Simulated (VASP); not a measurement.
Set up this calculation in VASP 6.6.1, as the native input.

- Task: single point
- Functional: PBE
- Potentials or basis: VASP PAW PBE potentials, release 64 (Yb, I)
- Cutoff: 520 eV
- k mesh: 8 × 8 × 8
- Occupations: gaussian, width 0.05 eV
- Spin: collinear spin
- Starting moments: [0.05, 0.0, 0.0, 0.0] μB
- Dipole correction: no
- Further INCAR settings: ALGO = Normal; EDIFF = 1e-07; NBANDS = 34

The structure of YbI3 lies in POSCAR:

```
YbI3
1.0
    0.0000000000      4.1956529363      4.1956529363
    4.1956529363      0.0000000000      4.1956529363
    4.1956529363      4.1956529363      0.0000000000
Yb I
1 3
Direct
    0.0000000000      0.0000000000      0.0000000000
    0.5000000000      0.5000000000      0.5000000000
    0.2500000000      0.2500000000      0.2500000000
    0.7500000000      0.7500000000      0.7500000000
```

The input as run:

INCAR

```
PREC = Accurate
ENCUT = 520
EDIFF = 1E-7
ISMEAR = 0
SIGMA = 0.05
LREAL = False
LASPH = True
NELM = 150
ALGO = Normal
ISIF = 2
LWAVE = False
LCHARG = False
ISPIN = 2
MAGMOM = 0.05 0 0 0
LORBIT = 11
LMAXMIX = 6
GGA = PE
NBANDS = 34
```

KPOINTS

```
regular mesh
0
Gamma
  8 8 8
```

Potentials or basis: VASP PAW PBE potentials, release 64 (Yb, I).

Launch:

```bash
$ cat potpaw_PBE.64/Yb/POTCAR potpaw_PBE.64/I/POTCAR > POTCAR
$ mpirun -np 1 vasp_std > vasp.out
```

It gave:

- Pressure: -1.9 GPa
- Net moment: -0.08 μB per cell
- Site moments: Yb -0.04; I -0.01 μB
- Valence electrons inside the program's atomic spheres: Yb 21.83; I 4.26

Wall time 28 min on 1 thread of Intel(R) Xeon(R) Platinum 8488C (Sapphire Rapids), with other jobs on the host, peak memory 0.57 GiB.
